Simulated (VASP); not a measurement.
# BN (P6_3/mmc) in VASP: single point with PBE

Aim: the single point of BN with PBE.

Everything below comes from runs of VASP 6.6.1. Logs are shortened: lines on timing, memory, paths and dates and some standing lists are left out, and cuts for length are marked.

### 1 The cell of the first run

Symmetry: P6_3/mmc, No. 194, hexagonal system. The conventional cell has a = 2.504 Å, b = 2.504 Å, c = 6.661 Å, α = 90.00°, β = 90.00°, γ = 120.00°. B (site symmetry -6m2) has 3 N at 1.45 Å within 1.9 Å. Within 1.9 Å of N (site symmetry -6m2) lie 3 B at 1.45 Å.

### 2 Single point, PBE

File INCAR:

```
SYSTEM = BN
PREC     = Accurate       ! precision mode
ENCUT    = 600            ! plane-wave cutoff, eV
EDIFF    = 1E-6           ! SCF threshold, eV
ISMEAR   = -1             ! smearing method
SIGMA    = 0.03           ! smearing width, eV
LREAL    = .False.        ! projectors in reciprocal space
LASPH    = .True.         ! aspherical terms in the spheres
NELM     = 120            ! most SCF steps
ALGO     = Normal         ! electronic algorithm
ISIF     = 2              ! what is computed and relaxed
LWAVE    = .False.        ! write WAVECAR
LCHARG   = .False.        ! write CHGCAR
GGA      = PE             ! functional
NBANDS   = 16             ! bands
GGA_COMPAT= .False.
```

File KPOINTS:

```
regular mesh
0
Gamma
  11 11 4
  0 0 0
```

File POSCAR:

```
BN
1.0
    2.5039917043      0.0000000000      0.0000000000
   -1.2519958522      2.1685204268      0.0000000000
    0.0000000000      0.0000000000      6.6612000000
B N
2 2
Direct
    0.3333333333      0.6666666667      0.2500000000
    0.6666666667      0.3333333333      0.7500000000
    0.3333333333      0.6666666667      0.7500000000
    0.6666666667      0.3333333333      0.2500000000
```

Potentials or basis: VASP PAW PBE potentials, release 64 (B, N).

Launch:

```bash
$ cat potpaw_PBE.64/B/POTCAR potpaw_PBE.64/N/POTCAR > POTCAR
$ mpirun -np 1 vasp_std > vasp.out
```

OUTCAR:

```text
SYSTEM = BN
   PREC = Accurate
   ENCUT = 600
   EDIFF = 1E-6
   ISMEAR = -1
   LREAL = .False.
   LASPH = .True.
   NELM = 120
   ISIF = 2
   GGA = PE

 ion  position               nearest neighbor table
   1  0.333  0.667  0.250-   4 1.45   4 1.45   4 1.45
   2  0.667  0.333  0.750-   3 1.45   3 1.45   3 1.45
   3  0.333  0.667  0.750-   2 1.45   2 1.45   2 1.45
   4  0.667  0.333  0.250-   1 1.45   1 1.45   1 1.45

  LATTYP: Found a hexagonal cell.
 ALAT       =     2.5039917043
 C/A-ratio  =     2.6602324555

  Lattice vectors:

 A1 = (   2.5039917043,   0.0000000000,   0.0000000000)
 A2 = (  -1.2519958522,   2.1685204268,   0.0000000000)
 A3 = (   0.0000000000,   0.0000000000,   6.6612000000)

Analysis of symmetry for initial positions (statically):
=====================================================================
 Subroutine PRICEL returns:
 Original cell was already a primitive cell.

 Routine SETGRP: Setting up the symmetry group for a
 hexagonal supercell.

 Subroutine GETGRP returns: Found 24 space group operations
 (whereof 12 operations were pure point group operations)
 out of a pool of 24 trial point group operations.

The static configuration has the point symmetry D_3d.
 The point group associated with its full space group is D_6h.

Analysis of symmetry for dynamics (positions and initial velocities):
=====================================================================
 Subroutine PRICEL returns:
 Original cell was already a primitive cell.

 Routine SETGRP: Setting up the symmetry group for a
 hexagonal supercell.

 Subroutine GETGRP returns: Found 24 space group operations
 (whereof 12 operations were pure point group operations)
 out of a pool of 24 trial point group operations.

The dynamic configuration has the point symmetry D_3d.
 The point group associated with its full space group is D_6h.

 Subroutine INISYM returns: Found 24 space group operations
 (whereof 12 operations are pure point group operations),
 and found     1 'primitive' translations

----------------------------------------------------------------------------------------

                                     Primitive cell

  volume of cell :      36.1700

  direct lattice vectors                    reciprocal lattice vectors
     2.503991704  0.000000000  0.000000000     0.399362345  0.230571958  0.000000000
    -1.251995852  2.168520427  0.000000000     0.000000000  0.461143915  0.000000000
     0.000000000  0.000000000  6.661200000     0.000000000  0.000000000  0.150123101

[... 90 lines left out ...]
   NSW    =      0    number of steps for IOM
   IBRION =     -1    ionic relax: 0-MD 1-quasi-New 2-CG
   NFREE  =      0    steps in history (QN), initial steepest desc. (CG)
   ISIF   =      2    stress and relaxation
   ISYM   =      2    0-nonsym 1-usesym 2-fastsym
   POTIM  = 0.5000    time-step for ionic-motion
   TEBEG  =    0.0;   TEEND  =   0.0 temperature during run
   PSTRESS=    0.0 pullay stress
   NELECT =      16.0000    total number of electrons
   NUPDOWN=      -1.0000    fix difference up-down
   EMIN   =  10.00;   EMAX   =-10.00  energy-range for DOS
   EFERMI =   0.00;   METHOD = LEGACY
   ISMEAR =    -1;   SIGMA  =   0.03  broadening in eV -4-tet -1-fermi 0-gaus
   EFERMI_NEDOS =   21; number of points for ismear=-14 and -15
   IALGO  =     38    algorithm
   IMIX   =      4    mixing-type and parameters
     AMIX     =   0.40;   BMIX     =  1.00
     AMIX_MAG =   1.60;   BMIX_MAG =  1.00
  volume/ion in A,a.u.               =       9.04        61.02
  Fermi-wavevector in a.u.,A,eV,Ry     =   1.247379  2.357205 21.170055  1.555955
  Thomas-Fermi vector in A             =   2.381514
   LORBIT       =      0    0 simple, 1 ext, 2 COOP (PROOUT), +10 PAW based schemes
   GGA     = PE    functional components
   LHFCALC =     F    Hartree Fock is set to
   AEXX    =    0.0000 exact exchange contribution
   IVDW    =     0    specifies the selected vdW correction
   LEPSILON=     F    determine dielectric tensor
   LRPA    =     F    only Hartree local field effects (RPA)
 non-spin polarized calculation
  energy-cutoff  :      600.00
  volume of cell :       36.17
 maximum number of plane-waves:      1225
 NGX is ok and might be reduce to    20

 number of electron      15.9999999 magnetization

 Free energy of the ion-electron system (eV)
  ---------------------------------------------------
  ext. energy  EPLUGINS =         0.00000000
  ---------------------------------------------------
  free energy    TOTEN  =       -35.16129025 eV

  energy without entropy =      -35.16129025  energy(sigma->0) =      -35.16129025

 E-fermi :   2.9356     XC(G=0): -10.0494

 val. band max:        2.2767400769   @ k =   0.3636   0.2727   0.0000
 cond. band min:       6.6089851213   @ k =   0.4545   0.0909   0.0000
 fundamental gap:      4.3322450443
 Fermi energy:         2.9356062090

 k-point     1 :       0.0000    0.0000    0.0000
  band No.  band energies     occupation
      1     -15.5478      2.00000
      2     -15.2606      2.00000
      3      -3.9523      2.00000
      4      -1.8587      2.00000
      5       0.9174      2.00000
      6       0.9174      2.00000
[... 433 lines left out ...]
      3      -2.4882      2.00000
      4      -2.4339      2.00000
      5      -2.1574      2.00000
      6      -0.9021      2.00000
[... 8 lines left out ...]
     15      17.1357      0.00000
     16      17.1857      0.00000

 [... further k-points ...]

------------------------ aborting loop because EDIFF is reached ----------------------------------------

  FORCE on cell =-STRESS in cart. coord.  units (eV):
  Direction    XX          YY          ZZ          XY          YZ          ZX
  --------------------------------------------------------------------------------------
  -------------------------------------------------------------------------------------
  Total        0.7991669      0.7991669      0.5878901     -0.0000000      0.0000000      0.0000000
  in kB       35.3996690     35.3996690     26.0410123     -0.0000000      0.0000000      0.0000000
  external PRESSURE =      32.2801167 kB  Pullay stress =       0.0000000 kB

 VOLUME and BASIS-vectors are now :
 -----------------------------------------------------------------------------
  energy-cutoff  :      600.00
  volume of cell :       36.17
      direct lattice vectors                 reciprocal lattice vectors
     2.503991704  0.000000000  0.000000000     0.399362345  0.230571958  0.000000000
    -1.251995852  2.168520427  0.000000000     0.000000000  0.461143915  0.000000000
     0.000000000  0.000000000  6.661200000     0.000000000  0.000000000  0.150123101

 POSITION                                       TOTAL-FORCE (eV/Angst)
 -----------------------------------------------------------------------------------
     -0.00000      1.44568      1.66530         0.000000     -0.000000      0.000000
      1.25200      0.72284      4.99590        -0.000000      0.000000      0.000000
     -0.00000      1.44568      4.99590         0.000000      0.000000      0.000000
      1.25200      0.72284      1.66530         0.000000      0.000000      0.000000
 -----------------------------------------------------------------------------------
    total drift:                               -0.000000      0.000000      0.000000

  FREE ENERGIE OF THE ION-ELECTRON SYSTEM (eV)
  ---------------------------------------------------
  free  energy   TOTEN  =       -35.1612902473 eV

  energy  without entropy=      -35.1612902473  energy(sigma->0) =      -35.16129025
```

stdout:

```text
POSCAR found type information on POSCAR B N
 POSCAR found :  2 types and       4 ions
 scaLAPACK will be used
 LDA part: xc-table for (Slater+PW92), standard interpolation
 POSCAR, INCAR and KPOINTS ok, starting setup
 FFT: planning ... GRIDC
 FFT: planning ... GRID_SOFT
 FFT: planning ... GRID
 WAVECAR not read
 entering main loop
```

Wall time 21 s (1 thread of Intel Xeon (Emerald Rapids), shared host); peak memory 0.16 GiB.

Results:

| Quantity | Value |
| --- | --- |
| Free energy | -35.1613 eV |
| Pressure | 3.2 GPa |
| Band gap on the k mesh | 4.33 eV (least direct gap 4.67 eV) |

Caveat: the cell stands under pressure; this functional lacks dispersion, which binds layers or chains, so the pressure and a relaxed spacing across them are unreliable.
